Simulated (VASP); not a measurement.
Wanted: the native input for a VASP 6.6.1 run.

```
Task                   : electric field gradients
Functional             : PBE
Potentials or basis    : VASP PAW PBE potentials, release 64 (Mn_pv, O)
Cutoff                 : 520 eV
k mesh                 : 8 × 8 × 8
Occupations            : gaussian, width 0.05 eV
Spin                   : collinear spin, antiferromagnetic start
Starting moments       : [4.45, -4.45, 0.0, 0.0] μB
Dipole correction      : no
Further INCAR settings : ALGO = Normal; EDIFF = 1e-08; NBANDS = 31
```

The structure of MnO lies in POSCAR:

```
MnO
1.0
    1.5913622444     -0.9187734169      4.9626925813
    0.0000000000      1.8375468436      4.9626925795
   -1.5913622444     -0.9187734169      4.9626925813
Mn O
2 2
Direct
    0.5000000000      0.5000000000     -0.5000000000
    1.0000000000      1.0000000000      0.0000000000
    0.2499999992      0.2499999992      0.2499999992
    0.7500000008      0.7500000008      0.7500000008
```

These files were run (other wordings do the same):

INCAR

```
SYSTEM = MnO
PREC = Accurate
ENCUT = 520
EDIFF = 1E-8
ISMEAR = 0
SIGMA = 0.05
LREAL = .FALSE.
LASPH = .TRUE.
NELM = 200
ALGO = Normal
ISIF = 2
LWAVE = .FALSE.
LCHARG = .FALSE.
ISPIN = 2
MAGMOM = 4.45 -4.45 0 0
LORBIT = 11
LMAXMIX = 4
GGA = PE
LEFG = .TRUE.
NBANDS = 31
GGA_COMPAT = .FALSE.
```

KPOINTS

```
regular mesh
0
G
  8 8 8
  0 0 0
```

Potentials or basis: VASP PAW PBE potentials, release 64 (Mn_pv, O).

Launch:

```console
$ cat potpaw_PBE.64/Mn_pv/POTCAR potpaw_PBE.64/O/POTCAR > POTCAR
$ mpirun -np 1 vasp_std > vasp.out
```

Results of the run:

```yaml
Pressure: 0.2 GPa
Band_gap_on_the_k_mesh: 0.88 eV
Net_moment: 0.00 μB per cell
Site_moments: Mn +4.32, -4.32; O +0.00 μB
Largest_electric_field_gradient_by_atom: Mn +6.1; O -6.9 V/Å²
Valence_electrons_inside_the_program's_atomic_spheres: Mn 11.36; O 4.98
```

Caveat: without QUAD_EFG the Cq values of the log hold for a quadrupole moment of 1 mb, not for the nuclei.

Wall time 14 min on 1 thread of Oxide Virtual Turin-like Processor, on a shared host, peak memory 0.32 GiB.
